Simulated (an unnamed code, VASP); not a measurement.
**Two plane-wave programs on Ga2Cl3**

Contents of INCAR:

```
SYSTEM = Ga2Cl3
ALGO = Normal
EDIFF = 1E-6
ENCUT = 500
GGA = PE
GGA_COMPAT = .False.
ISIF = 2
ISMEAR = 0
LASPH = .True.
LCHARG = .False.
LREAL = .False.
LWAVE = .False.
NBANDS = 58
NELM = 120
PREC = Accurate
SIGMA = 0.1
```

The input KPOINTS:

```
k-points
0
Gamma
  4 4 4
  0 0 0
```

POSCAR

```
Ga2Cl3
1.0
    6.3736662026      0.0000000000      0.0000000000
    0.0000000000      6.3736662026      0.0000000000
    0.0000000000      0.0000000000      6.3736662026
Ga Cl
4 6
Direct
    0.2500000000      0.2500000000      0.2500000000
    0.2500000000      0.7500000000      0.7500000000
    0.7500000000      0.7500000000      0.2500000000
    0.7500000000      0.2500000000      0.7500000000
    0.0000000000      0.5000000000      0.5000000000
    0.0000000000      0.5000000000      0.0000000000
    0.5000000000      0.0000000000      0.5000000000
    0.0000000000      0.0000000000      0.5000000000
    0.5000000000      0.0000000000      0.0000000000
    0.5000000000      0.5000000000      0.0000000000
```

Input for the unnamed code:

```yaml
crystal:
  lattice:
    - [6.3736662026, 0.0, 0.0]
    - [0.0, 6.3736662026, 0.0]
    - [0.0, 0.0, 6.3736662026]
  atoms:
    - { symbol: Ga, position: [0.25, 0.25, 0.25] }
    - { symbol: Ga, position: [0.25, 0.75, 0.75] }
    - { symbol: Ga, position: [0.75, 0.75, 0.25] }
    - { symbol: Ga, position: [0.75, 0.25, 0.75] }
    - { symbol: Cl, position: [0.0, 0.5, 0.5] }
    - { symbol: Cl, position: [0.0, 0.5, 0.0] }
    - { symbol: Cl, position: [0.5, 0.0, 0.5] }
    - { symbol: Cl, position: [0.0, 0.0, 0.5] }
    - { symbol: Cl, position: [0.5, 0.0, 0.0] }
    - { symbol: Cl, position: [0.5, 0.5, 0.0] }
basis:
  ecutwfc: 420
kpoints:
  mp_grid: { grid: [4, 4, 4] }
hamiltonian:
  xc: pbe
scf:
  occupations: { method: gaussian, width: 0.1 }
  lower_state_search: "off"
output:
  forces: true
  stress: true
  eigenvalues: true
```

Alike in both runs: task single point; functional PBE; k mesh 4 × 4 × 4; occupations gaussian, width 0.1 eV; no spin polarisation.

```csv
,VASP,unnamed code
version,VASP 6.6.1,unnamed code
potentials or method,"VASP PAW PBE potentials, release 64 (Ga_d, Cl)","scalar-relativistic, plane waves, PAW"
plane-wave cutoff (eV),500,420
valence electrons in the cell,94,94
```

|  | VASP | unnamed code | unnamed code less VASP |
| --- | --- | --- | --- |
| gap on the k mesh at the Fermi level (eV) | none | none | - |
| pressure (GPa) | 4.0 | 4.0 | +0.03 |

A gap of «none» marks a metal or a gap that the smearing closes.

Time and hardware:

- unnamed code: 11 s of wall time on 1 thread of an Arm Neoverse V1, started by `dft run input.yaml --threads 1 --pin off --max-ram 2560MiB --backend cpu --events-out ev --progress --plain --runs-dir out`.

Each time is that of a single run on a shared host, so it is rough. A time includes anything else that the run computed. The unnamed code was a development build.
